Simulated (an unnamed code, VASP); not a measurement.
## In2Te2O: VASP beside the unnamed code

```xyz
10
Lattice="4.1850 0.0000 0.0000 0.0000 4.1850 0.0000 0.0000 0.0000 14.6100" Properties=species:S:1:pos:R:3 pbc="T T T"
In    2.0925    0.0000    9.0532
In    0.0000    2.0925   13.6555
In    2.0925    0.0000    0.9545
In    0.0000    2.0925    5.5568
Te    2.0925    0.0000   11.8624
Te    0.0000    2.0925    8.5728
Te    0.0000    2.0925    2.7476
Te    2.0925    0.0000    6.0371
O     2.0925    2.0925    0.0000
O     0.0000    0.0000    0.0000
```

Alike in both runs: functional PBE; k mesh 3 × 3 × 1; occupations gaussian, width 0.15 eV; no spin polarisation.

The unnamed code relaxed the structure, and its values are those at the end. VASP's run is a single point on that final structure, the one shown.

|  | VASP | unnamed code |
| --- | --- | --- |
| version | VASP 6.6.1 | unnamed code |
| potentials or method | VASP PAW PBE potentials, release 64 (In_d, Te, O) | scalar-relativistic, plane waves, PAW |
| plane-wave cutoff (eV) | 520 | 420 |
| valence electrons in the cell | 88 | 128 |

The unnamed code gave:

```
gap on the k mesh at the Fermi level (eV) : none
pressure (GPa)                            : 0.1
rms of the force components (eV/Å)        : 0.002
```

Q: Which values does VASP return?

A: gap on the k mesh at the Fermi level (eV): none; pressure (GPa): 0.1; rms of the force components (eV/Å): 0.006.

A gap of «none» marks a metal or a gap that the smearing closes. The functional is the same, so the differences come from potentials, cutoffs and numerics. VASP's potentials hold 88 valence electrons a cell and the unnamed code's 128, so a difference there can come from the potentials and not from the codes.

The k mesh is coarse, so the values compare programs but aren't converged. Spin-orbit coupling is off throughout.

Time and hardware:

|  | VASP | unnamed code |
| --- | --- | --- |
| wall time | not given | 104 s |
| run on | 1 core | 1 thread |
| processor | Intel Xeon 8259CL | Intel Xeon at 2.5 GHz (Skylake/Cascade Lake) |
| launch command | `mpirun -np 1 vasp_std > vasp.out` | `dft run input.yaml --threads 1 --pin off --max-ram 2560MiB --backend cpu --events-out ev --progress --plain --runs-dir out` |

Each time is that of a single run on a shared host, so it is rough. The unnamed code's time covers its whole relaxation, of 8 steps. The unnamed code was a development build.
